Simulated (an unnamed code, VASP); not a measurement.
Hf7SiO15 in VASP and in the unnamed code

```
Hf Si O
1.0
     0.00000    5.06970    5.10173
     5.29432    0.00000    5.10173
     5.29432    5.06970    0.00000
Hf Si O
7 1 15
Cartesian
  0.1631 1.3830 1.3629
  7.7922 6.4153 3.8971
  7.7606 6.5382 9.0008
  2.8737 3.5571 1.3121
  2.7532 3.6979 6.4187
  5.0710 3.5763 3.8065
  10.4983 8.7895 9.0580
  5.4820 5.9611 5.9685
  1.9822 0.4824 1.8352
  4.6059 4.7516 6.7281
  5.8846 5.4756 4.3300
  5.9716 5.5164 9.4641
  3.7830 2.3918 2.6874
  9.2088 7.3916 7.6937
  4.0066 2.3024 5.1565
  4.1128 7.2427 5.2722
  6.6598 2.7634 5.1643
  6.7258 7.9166 5.0580
  1.2112 2.8480 2.5556
  6.6920 8.0629 7.7778
  4.5404 4.6897 1.7293
  8.6019 4.6086 4.4297
  3.3171 4.7385 4.1843
```

Alike in both runs: functional PBE; k mesh 1 × 1 × 1; occupations fermi-dirac, width 0.01 eV; no spin polarisation.

The unnamed code relaxed the structure, and its values are those at the end. VASP's run is a single point on that final structure, the one shown.

|  | VASP | unnamed code |
| --- | --- | --- |
| version | VASP 6.6.1 | unnamed code |
| potentials or method | VASP PAW PBE potentials, release 64 (Hf_pv, Si, O), cutoff 520 eV | plane-wave PAW DFT |
| valence electrons in the cell | 164 | 276 |

|  | VASP | unnamed code | unnamed code less VASP |
| --- | --- | --- | --- |
| rms of the force components (eV/Å) | 0.053 | 0.003 | -0.0498 |

With one functional, cell and mesh, what is left measures potentials, basis and numerics. VASP's potentials hold 164 valence electrons a cell and the unnamed code's 276, so a difference there can come from the potentials and not from the codes.

Neither program's run includes spin-orbit coupling.

Time and hardware:

|  | VASP | unnamed code |
| --- | --- | --- |
| wall time | not given | 9.1 s |
| run on | 1 core | 8 threads |
| processor | Intel Xeon 6975P-C (Granite Rapids) | Arm Neoverse V2 |
| launch command | `mpirun -np 1 vasp_gam > vasp.out` | `dft run input.yaml --threads 8 --pin off --max-ram 19783MiB --backend cpu --events-out ev --progress --plain --runs-dir out` |

Each run was timed once on a host shared with other jobs, which can slow it. The unnamed code's time covers its whole relaxation, of 13 steps. The unnamed code was a development build.
